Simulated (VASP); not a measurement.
AlN:

```
Al N
1.0
     3.10669    0.00000    0.00000
    -1.55335    2.69048    0.00000
     0.00000    0.00000    4.97859
Al N
2 2
Direct
  0.33333 0.66667 0.99920
  0.66667 0.33333 0.49920
  0.33333 0.66667 0.38080
  0.66667 0.33333 0.88080
```

Base run:

```yaml
Program: VASP 6.6.1
Functional: PBE
Potentials_or_basis: VASP PAW PBE potentials, release 64 (Al, N)
Cutoff: 600 eV
k_mesh: 12 × 12 × 6
Occupations: gaussian, width 0.01 eV
Spin: no spin polarisation
```

Its results: band gap on the k mesh 4.24 eV; pressure 4.3 GPa.

**Question.** The run is repeated on the same cell with these changes: functional from PBE to r2SCAN; cutoff from 600 eV to 660 eV; k mesh from 12 × 12 × 6 to 6 × 6 × 4. What comes out?

**Answer.** Band gap on the k mesh 4.92 eV; pressure -0.4 GPa.

Several settings changed at once.

Caveats: the cell stands under pressure (at least some runs); the PAW data sets were made with another functional, which shifts forces and pressure a little (at least some runs).

A k mesh can miss the band edges.

Wall times with 4 atoms in the input: PBE single point, 44 s on one MPI rank of Intel Xeon 8481C; r2SCAN single point, 87 s on one MPI rank of AMD EPYC (Zen 4). Launch command: `mpirun -np 1 vasp_std > vasp.out`. The times give a sense of scale, and aren't a controlled comparison. The hosts were shared with other jobs.
